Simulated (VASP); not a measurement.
# LiNbO3 (P1) in VASP: a series of runs

The runs below take LiNbO3 through single point, with LDA.

Everything below comes from runs of VASP 6.6.1. Logs are shortened: lines on timing, memory, paths and dates and some standing lists are left out, and cuts for length are marked.

**1. The cell of the first run**

The typed cell holds 10 atoms: a = 5.493 Å, b = 5.493 Å, c = 5.493 Å, α = 55.86°, β = 55.86°, γ = 55.86°.

**2. Single point, LDA (atom 5 (O) moved -0.200 Å along Cartesian [0 1 0])**

File INCAR:

```
SYSTEM = LiNbO3
ALGO = Normal
EDIFF = 1E-6
ENCUT = 520
ISIF = 2
ISMEAR = 0
LASPH = .True.
LCHARG = .False.
LREAL = .False.
LWAVE = .False.
NBANDS = 45
NELM = 80
PREC = Accurate
SIGMA = 0.05
```

File KPOINTS:

```
k-points
0
Gamma
  6 6 6
  0 0 0
```

File POSCAR:

```
LiNbO3
1.0
    2.5728411514      1.4854305313      4.6197926500
   -2.5728411514      1.4854305313      4.6197926500
    0.0000000000     -2.9708610626      4.6197926500
Li Nb O
2 2 6
Direct
    0.3567148649      0.3567148649      0.3567148649
    0.6432851351      0.6432851351      0.6432851351
    0.1441165908      0.1441165908      0.1441165908
    0.8558834092      0.8558834092      0.8558834092
    0.5377755545      0.9339635344      0.2648944820
    0.2200141155      0.5602157378      0.9564037177
    0.9564037177      0.2200141155      0.5602157378
    0.4397842622      0.0435962823      0.7799858845
    0.7799858845      0.4397842622      0.0435962823
    0.0435962823      0.7799858845      0.4397842622
```

Potentials or basis: VASP PAW LDA potentials, release 64 (Li_sv, Nb_sv, O).

Started as:

```
> cat potpaw_LDA.64/Li_sv/POTCAR potpaw_LDA.64/Nb_sv/POTCAR potpaw_LDA.64/O/POTCAR > POTCAR
> mpirun -np 1 vasp_std > vasp.out
```

OUTCAR:

```text
SYSTEM = LiNbO3
   EDIFF = 1E-6
   ENCUT = 520
   ISIF = 2
   ISMEAR = 0
   LASPH = .True.
   LREAL = .False.
   NELM = 80
   PREC = Accurate

 ion  position               nearest neighbor table
   1  0.357  0.357  0.357-   9 2.10   8 2.10  10 2.10   5 2.19   7 2.19   6 2.19
   2  0.643  0.643  0.643-   5 1.95   6 2.10   7 2.10  10 2.19   9 2.19   8 2.19
   3  0.144  0.144  0.144-  10 1.88   8 1.88   9 1.88   5 2.10   7 2.10   6 2.10   4 3.04   4 3.04
                             4 3.04
   4  0.856  0.856  0.856-   7 1.88   6 1.88   5 2.03  10 2.10   9 2.10   8 2.10   3 3.04   3 3.04
                             3 3.04
   5  0.538  0.934  0.265-   2 1.95   4 2.03   3 2.10   1 2.19
   6  0.220  0.560  0.956-   4 1.88   2 2.10   3 2.10   1 2.19
   7  0.956  0.220  0.560-   4 1.88   2 2.10   3 2.10   1 2.19
   8  0.440  0.044  0.780-   3 1.88   1 2.10   4 2.10   2 2.19
   9  0.780  0.440  0.044-   3 1.88   1 2.10   4 2.10   2 2.19
  10  0.044  0.780  0.440-   3 1.88   1 2.10   4 2.10   2 2.19

  LATTYP: Found a trigonal (rhomboedric) cell.
 ALAT       =     5.4925858739
 COS(alpha) =     0.5611640167

  Lattice vectors:

 A1 = (   2.5728411514,   1.4854305313,   4.6197926500)
 A2 = (  -2.5728411514,   1.4854305313,   4.6197926500)
 A3 = (   0.0000000000,  -2.9708610626,   4.6197926500)

Analysis of symmetry for initial positions (statically):
=====================================================================
 Subroutine PRICEL returns:
 Original cell was already a primitive cell.

 Routine SETGRP: Setting up the symmetry group for a
 trigonal (rhombohedral) supercell.

 Subroutine GETGRP returns: Found  1 space group operations
 (whereof  1 operations were pure point group operations)
 out of a pool of 12 trial point group operations.

The static configuration has the point symmetry C_1 .

Analysis of symmetry for dynamics (positions and initial velocities):
=====================================================================
 Subroutine PRICEL returns:
 Original cell was already a primitive cell.

 Routine SETGRP: Setting up the symmetry group for a
 trigonal (rhombohedral) supercell.

 Subroutine GETGRP returns: Found  1 space group operations
 (whereof  1 operations were pure point group operations)
 out of a pool of 12 trial point group operations.

The dynamic configuration has the point symmetry C_1 .

 Subroutine INISYM returns: Found  1 space group operations
 (whereof  1 operations are pure point group operations),
 and found     1 'primitive' translations

----------------------------------------------------------------------------------------

                                     Primitive cell

  volume of cell :     105.9349

  direct lattice vectors                    reciprocal lattice vectors
     2.572841151  1.485430531  4.619792650     0.194337688  0.112200916  0.072153310
    -2.572841151  1.485430531  4.619792650    -0.194337688  0.112200916  0.072153310
     0.000000000 -2.970861063  4.619792650     0.000000000 -0.224401833  0.072153310

  length of vectors
     5.492585874  5.492585874  5.492585874     0.235716530  0.235716530  0.235716530

  position of ions in fractional coordinates (direct lattice)
     0.356714865  0.356714865  0.356714865
     0.643285135  0.643285135  0.643285135
     0.144116591  0.144116591  0.144116591
     0.855883409  0.855883409  0.855883409
     0.537775555  0.933963534  0.264894482
     0.220014115  0.560215738  0.956403718
     0.956403718  0.220014115  0.560215738
     0.439784262  0.043596282  0.779985885
     0.779985885  0.439784262  0.043596282
     0.043596282  0.779985885  0.439784262

  ion indices of the primitive-cell ions
   primitive index   ion index
                 1           1
                 2           2
                 3           3
                 4           4
                 5           5
                 6           6
                 7           7
                 8           8
                 9           9
                10          10

----------------------------------------------------------------------------------------

 KPOINTS: k-points

Automatic generation of k-mesh.
 Grid dimensions read from file:
 generate k-points for:    6    6    6

 Generating k-lattice:

  Cartesian coordinates                     Fractional coordinates (reciprocal lattice)
     0.032389615  0.018700153  0.012025552     0.166666667 -0.000000000  0.000000000
    -0.032389615  0.018700153  0.012025552    -0.000000000  0.166666667  0.000000000
     0.000000000 -0.037400305  0.012025552     0.000000000  0.000000000  0.166666667

  Length of vectors
     0.039286088  0.039286088  0.039286088

  Shift w.r.t. Gamma in fractional coordinates (k-lattice)
     0.000000000  0.000000000  0.000000000

 Subroutine IBZKPT returns following result:
 ===========================================

 Found    112 irreducible k-points:

 Following reciprocal coordinates:
            Coordinates               Weight
  0.000000  0.000000  0.000000      1.000000
  0.166667 -0.000000  0.000000      2.000000
 -0.000000  0.166667  0.000000      2.000000
  0.000000  0.000000  0.166667      2.000000
  0.333333  0.000000  0.000000      2.000000
  0.000000  0.333333  0.000000      2.000000
[... 16 lines left out ...]
 -0.166667  0.500000  0.000000      2.000000
  0.166667  0.000000  0.500000      2.000000
 [... further k-points ...]
   k-points           NKPTS =    112   k-points in BZ     NKDIM =    112   number of bands    NBANDS=     45
   number of dos      NEDOS =    301   number of ions     NIONS =     10
   total plane-waves  NPLWV =  74088
   dimension x,y,z NGX =    42 NGY =   42 NGZ =   42
   dimension x,y,z NGXF=    84 NGYF=   84 NGZF=   84
   ions per type =               2   2   6
   NGX,Y,Z   is equivalent  to a cutoff of  12.71, 12.71, 12.71 a.u.
   NGXF,Y,Z  is equivalent  to a cutoff of  25.42, 25.42, 25.42 a.u.
 SYSTEM =  LiNbO3
   PREC   = accura    normal or accurate (medium, high low for compatibility)
   ISTART =      0    job   : 0-new  1-cont  2-samecut
   ICHARG =      2    charge: 1-file 2-atom 10-const
   ISPIN  =      1    spin polarized calculation?
   LNONCOLLINEAR =      F non collinear calculations
   LSORBIT =      F    spin-orbit coupling
   LASPH  =      T    aspherical Exc in radial PAW
   ENCUT  =  520.0 eV  38.22 Ry    6.18 a.u.  10.21 10.21 10.21*2*pi/ulx,y,z
   NELM   =     80;   NELMIN=  2; NELMDL= -5     # of ELM steps
   EDIFF  = 0.1E-05   stopping-criterion for ELM
   LREAL  =      F    real-space projection
   EDIFFG = 0.1E-04   stopping-criterion for IOM
   NSW    =      0    number of steps for IOM
   IBRION =     -1    ionic relax: 0-MD 1-quasi-New 2-CG
   NFREE  =      0    steps in history (QN), initial steepest desc. (CG)
   ISIF   =      2    stress and relaxation
   ISYM   =      2    0-nonsym 1-usesym 2-fastsym
   POTIM  = 0.5000    time-step for ionic-motion
   TEBEG  =    0.0;   TEEND  =   0.0 temperature during run
   PSTRESS=    0.0 pullay stress
   NELECT =      68.0000    total number of electrons
   NUPDOWN=      -1.0000    fix difference up-down
   EMIN   =  10.00;   EMAX   =-10.00  energy-range for DOS
   EFERMI =   0.00;   METHOD = LEGACY
   ISMEAR =     0;   SIGMA  =   0.05  broadening in eV -4-tet -1-fermi 0-gaus
   EFERMI_NEDOS =   21; number of points for ismear=-14 and -15
   IALGO  =     38    algorithm
   IMIX   =      4    mixing-type and parameters
     AMIX     =   0.40;   BMIX     =  1.00
     AMIX_MAG =   1.60;   BMIX_MAG =  1.00
  volume/ion in A,a.u.               =      10.59        71.49
  Fermi-wavevector in a.u.,A,eV,Ry     =   1.412206  2.668683 27.134458  1.994326
  Thomas-Fermi vector in A             =   2.533979
   LORBIT       =      0    0 simple, 1 ext, 2 COOP (PROOUT), +10 PAW based schemes
   GGA     = CA    functional components
   LHFCALC =     F    Hartree Fock is set to
   AEXX    =    0.0000 exact exchange contribution
   IVDW    =     0    specifies the selected vdW correction
   LEPSILON=     F    determine dielectric tensor
   LRPA    =     F    only Hartree local field effects (RPA)
 non-spin polarized calculation
 Gauss-broadening in eV      SIGMA  =   0.05
  energy-cutoff  :      520.00
  volume of cell :      105.93
 maximum number of plane-waves:      2892
 NGX is ok and might be reduce to    42
   NGX = 21   NGY = 21   NGZ = 21

 number of electron      67.9999995 magnetization

 Free energy of the ion-electron system (eV)
  ---------------------------------------------------
  ext. energy  EPLUGINS =         0.00000000
  ---------------------------------------------------
  free energy    TOTEN  =       -86.92395125 eV

  energy without entropy =      -86.92395125  energy(sigma->0) =      -86.92395125

 E-fermi :   3.4902     XC(G=0): -11.3213

 val. band max:        3.2760178402   @ k =   0.1667   0.1667  -0.3333
 cond. band min:       6.8391766009   @ k =  -0.1667   0.5000   0.0000
 fundamental gap:      3.5631587607
 Fermi energy:         3.4902125280

 k-point     1 :       0.0000    0.0000    0.0000
  band No.  band energies     occupation
      1     -50.6135      2.00000
      2     -50.3748      2.00000
      3     -37.9890      2.00000
      4     -37.7734      2.00000
      5     -27.3037      2.00000
      6     -27.2087      2.00000
[... 37 lines left out ...]
     44      11.9514      0.00000
     45      12.0770      0.00000

 k-point     2 :       0.1667   -0.0000    0.0000
  band No.  band energies     occupation
      1     -50.6112      2.00000
      2     -50.3772      2.00000
      3     -37.9890      2.00000
      4     -37.7735      2.00000
      5     -27.3142      2.00000
      6     -27.1968      2.00000
[... 1048 lines left out ...]
 k-point    24 :       0.1667    0.0000    0.5000
  band No.  band energies     occupation
      1     -50.6036      2.00000
      2     -50.3850      2.00000
      3     -37.9888      2.00000
      4     -37.7737      2.00000
      5     -27.3261      2.00000
      6     -27.1278      2.00000
[... 37 lines left out ...]
     44      12.0315      0.00000
     45      12.8925      0.00000

 [... further k-points ...]

------------------------ aborting loop because EDIFF is reached ----------------------------------------

  FORCE on cell =-STRESS in cart. coord.  units (eV):
  Direction    XX          YY          ZZ          XY          YZ          ZX
  --------------------------------------------------------------------------------------
  -------------------------------------------------------------------------------------
  Total       -0.9658272     -2.8786391     -1.5027756     -0.6159222      1.7920588      0.5266896
  in kB      -14.6073344    -43.5370247    -22.7282323     -9.3153113     27.1034008      7.9657421
  external PRESSURE =     -26.9575305 kB  Pullay stress =       0.0000000 kB

 VOLUME and BASIS-vectors are now :
 -----------------------------------------------------------------------------
  energy-cutoff  :      520.00
  volume of cell :      105.93
      direct lattice vectors                 reciprocal lattice vectors
     2.572841151  1.485430531  4.619792650     0.194337688  0.112200916  0.072153310
    -2.572841151  1.485430531  4.619792650    -0.194337688  0.112200916  0.072153310
     0.000000000 -2.970861063  4.619792650     0.000000000 -0.224401833  0.072153310

 POSITION                                       TOTAL-FORCE (eV/Angst)
 -----------------------------------------------------------------------------------
      0.00000      0.00000      4.94385         0.073524     -0.032794     -0.023478
      0.00000      0.00000      8.91553        -0.014409     -0.018750     -0.012106
      0.00000      0.00000      1.99737         0.479629     -0.263363      0.318081
      0.00000      0.00000     11.86201        -0.687312     -1.072294      0.448334
     -1.01933      1.39920      8.02289         0.694181      2.432192     -1.004485
     -0.87528     -1.68237      8.02289        -0.133685     -0.051600     -0.021980
      1.89461      0.08316      8.02289        -0.184064     -0.551870     -0.068499
      1.01933     -1.59920      5.83649         0.088703     -0.057475      0.372566
      0.87528      1.68237      5.83649        -0.183759      0.062307     -0.057614
     -1.89461     -0.08316      5.83649        -0.132808     -0.446352      0.049179
 -----------------------------------------------------------------------------------
    total drift:                                0.000034      0.000476      0.000557

  FREE ENERGIE OF THE ION-ELECTRON SYSTEM (eV)
  ---------------------------------------------------
  free  energy   TOTEN  =       -86.9239512479 eV

  energy  without entropy=      -86.9239512479  energy(sigma->0) =      -86.92395125
```

Run time: 10 min. Hardware: 1 thread of Intel Xeon Platinum 8488C (Sapphire Rapids), shared host; peak memory 0.51 GiB.

What came out:

```
Free energy            : -86.9240 eV
Largest force          : 2.721 eV/Å
Band gap on the k mesh : 3.56 eV (least direct gap 3.63 eV)
```

Forces in eV/Å, atoms in the order of the input:
```
Li   0.074 -0.033 -0.023
Li  -0.014 -0.019 -0.012
Nb   0.480 -0.263  0.318
Nb  -0.687 -1.072  0.448
O    0.694  2.432 -1.004
O   -0.134 -0.052 -0.022
O   -0.184 -0.552 -0.068
O    0.089 -0.057  0.373
O   -0.184  0.062 -0.058
O   -0.133 -0.446  0.049
```

Caveat: the cell differs from its parent crystal (atom 5 (O) moved -0.200 Å along Cartesian [0 1 0]); the cutoff is under 1.25 times the usual one of these potentials, so pressure, stress and relaxed cells hold a basis-set (Pulay) error; forces of over 1 eV/Å act on the atoms, so gaps and moduli don't describe the material at rest.

**3. Single point, LDA (atom 5 (O) moved +0.080 Å along Cartesian [0 1 0])**

File INCAR:

```
PREC = Accurate
ENCUT = 520
EDIFF = 1E-6
ISMEAR = 0
SIGMA = 0.05
LREAL = F
LASPH = T
NELM = 60
ALGO = Normal
ISIF = 2
LWAVE = F
LCHARG = T
LELF = T
LVHAR = T
NBANDS = 45
```

File KPOINTS:

```
Automatic mesh
0
Gamma
  6 6 6
```

Edit POSCAR of step 2 so:

```diff
@@ -12,3 +12,3 @@
     0.8558834092      0.8558834092      0.8558834092
-    0.5377755545      0.9339635344      0.2648944820
+    0.5691918111      0.9653797910      0.2020619689
     0.2200141155      0.5602157378      0.9564037177
```

Potentials or basis: VASP PAW LDA potentials, release 64 (Li_sv, Nb_sv, O).

Started as:

```
> cat potpaw_LDA.64/Li_sv/POTCAR potpaw_LDA.64/Nb_sv/POTCAR potpaw_LDA.64/O/POTCAR > POTCAR
> mpirun -np 1 vasp_std > vasp.out
```

Run time: 19 min. Hardware: 1 thread of Intel Xeon 8259CL, shared host; peak memory 0.51 GiB.

Results (log left out):

```yaml
Free_energy: -87.1259 eV
Largest_force: 1.652 eV/Å
Band_gap_on_the_k_mesh: 3.97 eV (least direct gap 3.99 eV)
```

Forces on the atoms (eV/Å):
```
Li  -0.036  0.010  0.008
Li   0.033 -0.030  0.030
Nb  -0.208  0.100 -0.058
Nb   0.636  0.801 -0.495
O   -0.682 -1.338  0.686
O    0.137  0.005  0.061
O    0.025  0.293  0.074
O   -0.018  0.065 -0.195
O    0.032 -0.056 -0.020
O    0.082  0.151 -0.090
```

Levels at points of the mesh, in eV from the valence-band top:
```csv
k point,band 30,band 31,band 32,band 33,band 34,band 35,band 36,band 37,band 38,band 39
"(0.00, 0.00, 0.00)",-0.56,-0.47,-0.36,-0.25,-0.23,4.43,4.80,4.94,4.97,5.18
"(0.50, 0.00, 0.00)",-0.64,-0.43,-0.27,-0.22,-0.16,4.05,4.10,4.80,5.05,5.50
"(0.00, 0.50, 0.00)",-0.68,-0.43,-0.31,-0.18,-0.11,3.98,4.16,4.81,5.07,5.47
"(0.00, 0.00, 0.50)",-0.67,-0.39,-0.28,-0.21,-0.14,4.04,4.09,4.75,5.07,5.50
"(0.50, 0.50, 0.00)",-0.84,-0.46,-0.33,-0.25,-0.10,4.03,4.54,4.76,5.01,5.49
"(0.50, 0.00, 0.50)",-0.82,-0.39,-0.35,-0.25,-0.09,3.98,4.54,4.77,5.10,5.46
"(0.00, 0.50, 0.50)",-0.89,-0.41,-0.38,-0.23,-0.07,4.02,4.49,4.79,5.05,5.44
"(0.50, 0.50, 0.50)",-0.47,-0.41,-0.39,-0.37,-0.31,4.39,4.96,4.98,5.15,5.22
```

Caveat: the cell differs from its parent crystal (atom 5 (O) moved +0.080 Å along Cartesian [0 1 0]); the cutoff is under 1.25 times the usual one of these potentials, so pressure, stress and relaxed cells hold a basis-set (Pulay) error; forces of over 1 eV/Å act on the atoms, so gaps and moduli don't describe the material at rest.

**4. Single point, LDA (atom 5 (O) moved -0.040 Å along Cartesian [0 1 0])**

File INCAR:

```
SYSTEM = LiNbO3
PREC     = Accurate       ! precision mode
ENCUT    = 520            ! plane-wave cutoff, eV
EDIFF    = 1E-6           ! SCF threshold, eV
ISMEAR   = 0              ! smearing method
SIGMA    = 0.05           ! smearing width, eV
LREAL    = .FALSE.        ! projectors in reciprocal space
LASPH    = .TRUE.         ! aspherical terms in the spheres
NELM     = 60             ! most SCF steps
ALGO     = Normal         ! electronic algorithm
ISIF     = 2              ! what is computed and relaxed
LWAVE    = .FALSE.        ! write WAVECAR
LCHARG   = .FALSE.        ! write CHGCAR
GGA      = CA             ! functional
NBANDS   = 45             ! bands
```

File KPOINTS:

```
regular mesh
0
G
  6 6 6
  0 0 0
```

Edit POSCAR of step 3 so:

```diff
@@ -12,3 +12,3 @@
     0.8558834092      0.8558834092      0.8558834092
-    0.5691918111      0.9653797910      0.2020619689
+    0.5557277011      0.9519156810      0.2289901888
     0.2200141155      0.5602157378      0.9564037177
```

Started as:

```
> cat potpaw_LDA.64/Li_sv/POTCAR potpaw_LDA.64/Nb_sv/POTCAR potpaw_LDA.64/O/POTCAR > POTCAR
> mpirun -np 1 vasp_std > vasp.out
```

Wall time 11 min (1 thread of Intel Xeon Platinum 8259CL at 2.50GHz (Skylake/Cascade Lake), shared host); peak memory 0.51 GiB.

It converged, with:

* Free energy: -87.1695 eV
* Largest force: 0.629 eV/Å
* Band gap on the k mesh: 3.89 eV (least direct gap 3.90 eV)

Forces on the atoms (eV/Å):
```
Li   0.017 -0.006 -0.008
Li  -0.012  0.008 -0.008
Nb   0.101 -0.051  0.084
Nb  -0.227 -0.314  0.129
O    0.225  0.538 -0.236
O   -0.002  0.002  0.017
O   -0.054 -0.093  0.009
O    0.030  0.022  0.053
O   -0.074  0.013 -0.035
O   -0.004 -0.119 -0.006
```

Levels at points of the mesh, in eV from the valence-band top:
```tsv
k point	band 30	band 31	band 32	band 33	band 34	band 35	band 36	band 37	band 38	band 39
(0.00, 0.00, 0.00)	-0.56	-0.49	-0.33	-0.23	-0.23	4.33	4.71	4.80	4.82	5.12
(0.50, 0.00, 0.00)	-0.68	-0.41	-0.28	-0.19	-0.12	3.91	4.00	4.72	4.93	5.38
(0.00, 0.50, 0.00)	-0.66	-0.40	-0.24	-0.20	-0.15	3.94	3.98	4.71	4.93	5.39
(0.00, 0.00, 0.50)	-0.66	-0.42	-0.28	-0.17	-0.14	3.91	4.01	4.75	4.90	5.37
(0.50, 0.50, 0.00)	-0.84	-0.39	-0.35	-0.25	-0.08	3.91	4.42	4.73	4.89	5.37
(0.50, 0.00, 0.50)	-0.85	-0.43	-0.34	-0.24	-0.08	3.93	4.41	4.70	4.90	5.35
(0.00, 0.50, 0.50)	-0.82	-0.41	-0.32	-0.25	-0.10	3.91	4.45	4.71	4.89	5.35
(0.50, 0.50, 0.50)	-0.48	-0.39	-0.39	-0.34	-0.32	4.30	4.83	4.86	5.07	5.15
```

Caveat: the cell differs from its parent crystal (atom 5 (O) moved -0.040 Å along Cartesian [0 1 0]); the cutoff is under 1.25 times the usual one of these potentials, so pressure, stress and relaxed cells hold a basis-set (Pulay) error. A k mesh can miss the band edges.

**5. Overview**

```csv
cell,gap on the mesh (eV),largest force (eV/Å)
"as given, atomic positions A",3.56,2.72
"as given, atomic positions B",3.97,1.65
"as given, atomic positions C",3.89,0.63
```

Alike in all rows: task single point; level LDA; potentials or basis VASP PAW LDA potentials, release 64 (Li_sv, Nb_sv, O); no spin polarisation; k mesh 6 × 6 × 6; cutoff (eV) 520; smearing gaussian 0.05 eV.

Caveats: the cutoff is under 1.25 times the usual one of these potentials, so pressure, stress and relaxed cells hold a basis-set (Pulay) error; forces of over 1 eV/Å act on the atoms, so gaps and moduli don't describe the material at rest (at least some runs).

Absolute energies hang on the potentials; compare differences alone.
